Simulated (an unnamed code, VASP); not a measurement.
# ZrS2 in VASP and in the unnamed code

```
S Zr
1.0
     0.00000    6.18255    0.00000
    -5.35425   -3.09127    0.00000
     0.00000    0.00000   21.10000
S Zr
6 3
Cartesian
  -3.5695 2.0609 7.4356
  -5.3602 -1.0310 7.4355
  -1.7874 5.1468 7.4356
  -1.7887 1.0235 10.4271
  -3.5763 4.1231 10.4273
  -5.3522 1.0301 10.4272
  -3.5724 -0.0019 8.9234
  -0.0028 -0.0020 8.9294
  -1.7876 3.0893 8.9322
```

Alike in both runs: task single point; functional PBE; dispersion D3(BJ); k mesh 6 × 6 × 1; occupations gaussian, width 0.04 eV; no spin polarisation.

|  | VASP | unnamed code |
| --- | --- | --- |
| version | VASP 6.6.1 | unnamed code |
| potentials or method | VASP PAW PBE potentials, release 64 (S, Zr_sv), cutoff 400 eV | scalar-relativistic, plane waves, PAW |
| valence electrons in the cell | 72 | 72 |

```csv
,VASP,unnamed code,unnamed code less VASP
gap on the k mesh at the Fermi level (eV),0.82,0.82,+0.003
least direct gap on the mesh (eV),1.53,1.53,-0.003
rms of the force components (eV/Å),0.025,0.025,+0.0002
```

How long it took:

- unnamed code: 19 s of wall time on 4 threads of an Intel Xeon Platinum 8259CL (Skylake/Cascade Lake), started by `dft run input.yaml --threads 4 --pin off --max-ram 10240MiB --backend cpu --events-out ev --progress --plain --runs-dir out`.

Each run was timed once on a host shared with other jobs, which can slow it. A time includes anything else that the run computed. The unnamed code was a development build. These times show the scale of the cost.
